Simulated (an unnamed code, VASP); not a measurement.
**Two plane-wave programs on Si7N**

The input POSCAR:

```
Si7N
1.0
    3.5983217959      2.0774920575      6.4801084160
   -3.5983217959      2.0774920575      6.4801084160
    0.0000000000     -4.1549841150      6.4801084161
Si N
14 2
Direct
    0.4394146817      0.4394146817      0.4394146817
    0.5605853183      0.5605853183      0.5605853183
    0.4370318425      0.9439686300      0.4370318425
    0.5629681575      0.0560313700      0.5629681575
    0.5629681575      0.5629681575      0.0560313700
    0.4370318425      0.4370318425      0.9439686300
    0.9609626460      0.9609626460      0.4000735537
    0.4000735537      0.9609626460      0.9609626460
    0.9609626460      0.4000735537      0.9609626460
    0.5999264463      0.0390373540      0.0390373540
    0.0390373540      0.0390373540      0.5999264463
    0.0390373540      0.5999264463      0.0390373540
    0.9439686300      0.4370318425      0.4370318425
    0.0560313700      0.5629681575      0.5629681575
    0.0948857577      0.0948857577      0.0948857577
    0.9051142423      0.9051142423      0.9051142423
```

Contents of INCAR.step1:

```
PREC = Accurate ; ENCUT = 520
ISMEAR = 0 ; SIGMA = 0.1
LREAL = Auto ; LASPH = T
NELM = 100 ; NBANDS = 47
GGA = PE ; ALGO = Normal
EDIFF = 1E-4 ; LWAVE = T
LCHARG = F
```

The input INCAR.step2:

```
PREC = Accurate ; ENCUT = 520
EDIFF = 1E-6 ; ISMEAR = 0
SIGMA = 0.1 ; LREAL = Auto
LASPH = T ; NELM = 100
ALGO = Normal ; ISIF = 2
LWAVE = F ; LCHARG = F
METAGGA = R2SCAN ; LMIXTAU = T
NBANDS = 47 ; ISTART = 1
```

Contents of KPOINTS:

```
regular mesh
0
Gamma
  6 6 6
```

Input for the unnamed code:

```yaml
crystal:
  lattice:
    - [3.5983217959, 2.0774920575, 6.480108416]
    - [-3.5983217959, 2.0774920575, 6.480108416]
    - [0.0, -4.154984115, 6.4801084161]
  atoms:
    - { symbol: Si, position: [0.4394146817, 0.4394146817, 0.4394146817] }
    - { symbol: Si, position: [0.5605853183, 0.5605853183, 0.5605853183] }
    - { symbol: Si, position: [0.4370318425, 0.94396863, 0.4370318425] }
    - { symbol: Si, position: [0.5629681575, 0.05603137, 0.5629681575] }
    - { symbol: Si, position: [0.5629681575, 0.5629681575, 0.05603137] }
    - { symbol: Si, position: [0.4370318425, 0.4370318425, 0.94396863] }
    - { symbol: Si, position: [0.960962646, 0.960962646, 0.4000735537] }
    - { symbol: Si, position: [0.4000735537, 0.960962646, 0.960962646] }
    - { symbol: Si, position: [0.960962646, 0.4000735537, 0.960962646] }
    - { symbol: Si, position: [0.5999264463, 0.039037354, 0.039037354] }
    - { symbol: Si, position: [0.039037354, 0.039037354, 0.5999264463] }
    - { symbol: Si, position: [0.039037354, 0.5999264463, 0.039037354] }
    - { symbol: Si, position: [0.94396863, 0.4370318425, 0.4370318425] }
    - { symbol: Si, position: [0.05603137, 0.5629681575, 0.5629681575] }
    - { symbol: "N", position: [0.0948857577, 0.0948857577, 0.0948857577] }
    - { symbol: "N", position: [0.9051142423, 0.9051142423, 0.9051142423] }
basis:
  ecutwfc: 500
kpoints:
  mp_grid: { grid: [6, 6, 6] }
  band_path:
    path:
      - [[0.0, 0.0, 0.0], [0.5, 0.5, 0.5], [0.76481245, 0.23518755, 0.5]]
      - [[0.5, -0.23518755, 0.23518755], [0.5, 0.0, 0.0], [0.0, 0.0, 0.0], [0.36759377, -0.36759377, 0.0]]
      - [[0.63240623, 0.0, 0.36759377], [0.5, 0.0, 0.5], [0.0, 0.0, 0.0]]
    npoints: 10
hamiltonian:
  xc: r2scan
scf:
  occupations: { method: gaussian, width: 0.1 }
  n_extra_bands: 40
output:
  forces: true
  stress: true
  eigenvalues: true
  populations: true
  dos: { projected: true, de: 0.02, nscf_kmesh: { grid: [8, 8, 8] } }
  bader: false
  write_density: true
  write_potential: true
  elf: true
  volumetric_format: npy
```

Alike in both runs: task single point; functional r2SCAN; k mesh 6 × 6 × 6; occupations gaussian, width 0.1 eV; no spin polarisation.

```csv
,VASP,unnamed code
version,VASP 6.6.1,unnamed code
potentials or method,"VASP PAW PBE potentials, release 64 (Si, N)","scalar-relativistic, plane waves, PAW"
plane-wave cutoff (eV),520,500
valence electrons in the cell,66,66
```

|  | VASP | unnamed code | unnamed code less VASP |
| --- | --- | --- | --- |
| gap on the k mesh at the Fermi level (eV) | none | none | - |
| pressure (GPa) | -2.0 | -1.8 | +0.21 |
| traceless stress, the component that is largest in VASP (GPa) | 0.18 | 0.20 | +0.022 |
| rms of the force components (eV/Å) | 0.057 | 0.052 | -0.0050 |

VASP's potentials were made for PBE, not for r2SCAN. Atom by atom the forces differ by 0.010 eV/Å (rms over components). A gap of «none» marks a metal or a gap that the smearing closes. With one functional, cell and mesh, what is left measures potentials, basis and numerics.

How long it took:

- unnamed code: 82 s of wall time on 1 thread of an AMD EPYC 9R45 (Zen 5), started by `dft run input.yaml --threads 1 --pin off --max-ram 2560MiB --backend cpu --events-out ev --progress --plain --runs-dir out`.

Each run was timed once on a shared host, so it is rough. A time includes anything else that the run computed. The unnamed code was a development build.
